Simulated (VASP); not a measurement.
SrTiO3, 5 atoms in the cell. The structure is tetragonal, space group P4mm (No. 99). The conventional cell has a = 3.936 Å, b = 3.936 Å, c = 3.936 Å, α = 90.00°, β = 90.00°, γ = 90.00°. Within 3.6 Å of Sr (site symmetry 4mm) lie 12 O at 2.61 to 2.97 Å and 8 Ti at 3.32 to 3.50 Å. Ti (site symmetry 4mm) has 6 O at 1.88 to 2.05 Å within 2.5 Å. Within 2.5 Å of O (site symmetry 4mm) lie 2 Ti at 1.88 to 2.05 Å. Within 2.8 Å of O (site symmetry 2mm) lie 2 Ti at 1.97 Å and 2 Sr at 2.61 Å and 8 O at 2.77 to 2.79 Å.  This cell differs from its parent crystal: atoms displaced along several vibrational modes.

* Program: VASP 6.6.1
* Task: single point
* Functional: PBE
* Potentials or basis: VASP PAW PBE potentials, release 64 (Sr_sv, Ti_sv, O)
* Cutoff: 520 eV
* k mesh: 8 × 8 × 8
* Occupations: gaussian, width 0.05 eV
* Spin: no spin polarisation
* Dipole correction: no
* Further INCAR settings: ALGO = Normal; EDIFF = 1e-07; NBANDS = 28

Potentials or basis: VASP PAW PBE potentials, release 64 (Sr_sv, Ti_sv, O).

Run with:

```sh
$ cat potpaw_PBE.64/Sr_sv/POTCAR potpaw_PBE.64/Ti_sv/POTCAR potpaw_PBE.64/O/POTCAR > POTCAR
$ mpirun -np 1 vasp_std > vasp.out
```

Hardware: 1 thread of Intel(R) Xeon(R) Platinum 8488C (Sapphire Rapids), with other jobs on the host.

Q: Estimate the wall time of this run.

A: Run time: 3 min on 1 thread of Intel(R) Xeon(R) Platinum 8488C (Sapphire Rapids), with other jobs on the host, peak memory 0.26 GiB. Counts: scf iterations 17, k points 75.
